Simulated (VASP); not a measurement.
Set up this calculation in VASP 6.6.1, as the native input.

```
Task                   : single point
Functional             : PBE
Potentials or basis    : VASP PAW PBE potentials, release 64 (La, P, Se)
Cutoff                 : 500 eV
k mesh                 : 2 × 3 × 2
Occupations            : gaussian, width 0.15 eV
Spin                   : no spin polarisation
Dipole correction      : no
Further INCAR settings : ALGO = Normal; EDIFF = 1e-06; NBANDS = 29
```

The structure of LaPSe4 lies in POSCAR:

```
LaPSe4
1.0
    5.6112972079      0.0000000000     -0.2893417469
    0.0000000000      5.2076390156      0.0000000000
   -0.5358527281      0.0000000000      5.7175481375
La P Se
1 1 4
Direct
    0.5000000000      0.5000000000      0.5000000000
    0.0000000000      0.0000000000      0.0000000000
    0.6288030438      0.0000000000      0.7203802380
    0.9659297306      0.5000000000      0.2326970582
    0.0340702694      0.5000000000      0.7673029418
    0.3711969562      0.0000000000      0.2796197620
```

The cell was generated, and may not be a known phase.

These files were run (other wordings do the same):

INCAR

```
ALGO = Normal ; EDIFF = 1E-6
ENCUT = 500 ; GGA = PE
GGA_COMPAT = False ; ISIF = 2
ISMEAR = 0 ; LASPH = True
LCHARG = False ; LMAXMIX = 6
LREAL = False ; LWAVE = False
NBANDS = 29 ; NELM = 200
PREC = Accurate ; SIGMA = 0.15
```

KPOINTS

```
k-points
0
Gamma
  2 3 2
```

Potentials or basis: VASP PAW PBE potentials, release 64 (La, P, Se).

Command:

```sh
$ cat potpaw_PBE.64/La/POTCAR potpaw_PBE.64/P/POTCAR potpaw_PBE.64/Se/POTCAR > POTCAR
$ mpirun -np 1 vasp_std > vasp.out
```

Results of the run:

```json
{"Pressure": "0.0 GPa", "Largest force": "0.082 eV/Å", "Band gap on the k mesh": "zero (bands 20 and 21 overlap by 1.03 eV)"}
```

Caveat: the k points lie up to 0.57 Å⁻¹ apart, too coarse for converged energies and pressures of a metal; spin-orbit coupling is left out, which moves the levels of the heavy elements.

Run time: 55 s on 1 thread of Intel Xeon 8481C (shared host), peak memory 0.27 GiB.
